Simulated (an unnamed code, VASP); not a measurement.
# One calculation of Ga3Sb, two programs

INCAR

```
PREC = Accurate
ENCUT = 520
EDIFF = 1E-7
ISMEAR = 0
SIGMA = 0.1
LREAL = F
LASPH = T
NELM = 80
ALGO = Fast
ISIF = 2
LWAVE = F
LCHARG = F
GGA = PE
NBANDS = 30
```

The input KPOINTS:

```
regular mesh
0
Gamma
  8 8 10
```

Contents of POSCAR:

```
Ga3Sb
1.0
   -2.1663035178      2.2355012328      4.7837803967
    2.1768057997     -2.1594491492      4.7540546699
    2.1316198708      2.1247655022     -4.7492920627
Ga Sb
3 1
Direct
    0.7334914133      0.2470501042      0.4865546657
    0.2783381382      0.7467488515      0.5360117307
    0.5246407021      0.5064318203      0.0430161733
   -0.0078591349      0.0201597797     -0.0046949989
```

Input for the unnamed code:

```yaml
crystal:
  lattice:
    - [-2.1663035178, 2.2355012328, 4.7837803967]
    - [2.1768057997, -2.1594491492, 4.7540546699]
    - [2.1316198708, 2.1247655022, -4.7492920627]
  atoms:
    - { symbol: Ga, position: [0.7334914133, 0.2470501042, 0.4865546657] }
    - { symbol: Ga, position: [0.2783381382, 0.7467488515, 0.5360117307] }
    - { symbol: Ga, position: [0.5246407021, 0.5064318203, 0.0430161733] }
    - { symbol: Sb, position: [-0.0078591349, 0.0201597797, -0.0046949989] }
basis:
  ecutwfc: 420
kpoints:
  mp_grid: { grid: [8, 8, 10] }
hamiltonian:
  xc: pbe
scf:
  occupations: { method: gaussian, width: 0.1 }
output:
  forces: true
  stress: true
  eigenvalues: true
```

Change from the starting cell: all atoms moved at random (sigma 0.1 Å), cell strained at random (1 %).

Alike in both runs: task single point; functional PBE; k mesh 8 × 8 × 10; occupations gaussian, width 0.1 eV; no spin polarisation.

|  | VASP | unnamed code |
| --- | --- | --- |
| version | VASP 6.6.1 | unnamed code |
| potentials or method | VASP PAW PBE potentials, release 64 (Ga_d, Sb), cutoff 520 eV | scalar-relativistic, plane waves, PAW |
| valence electrons in the cell | 44 | 54 |

|  | VASP | unnamed code | unnamed code less VASP |
| --- | --- | --- | --- |
| gap on the k mesh at the Fermi level (eV) | none | none | - |
| pressure (GPa) | -0.2 | -0.3 | -0.02 |
| traceless stress, the component that is largest in VASP (GPa) | 0.49 | 0.48 | -0.005 |
| rms of the force components (eV/Å) | 0.164 | 0.161 | -0.0027 |

Atom by atom the forces differ by 0.003 eV/Å (rms over components). A gap of «none» marks a metal or a gap that the smearing closes. VASP's potentials hold 44 valence electrons a cell and the unnamed code's 54, so a difference there can come from the potentials and not from the codes.

Neither program's run includes spin-orbit coupling.

Cost of the runs:

|  | unnamed code | VASP |
| --- | --- | --- |
| wall time | 72 s | not given |
| run on | 1 thread | 1 core |
| processor | Arm Neoverse V2 | AMD EPYC 9R45 (Zen 5) |
| launch command | `dft run input.yaml --threads 1 --pin off --max-ram 2560MiB --backend cpu --events-out ev --progress --plain --runs-dir out` | `mpirun -np 1 vasp_std > vasp.out` |

Each time is that of a single run on a host shared with other jobs, which can slow it. A run may also have computed things that aren't shown. The unnamed code was a development build. These times show the scale of the cost.
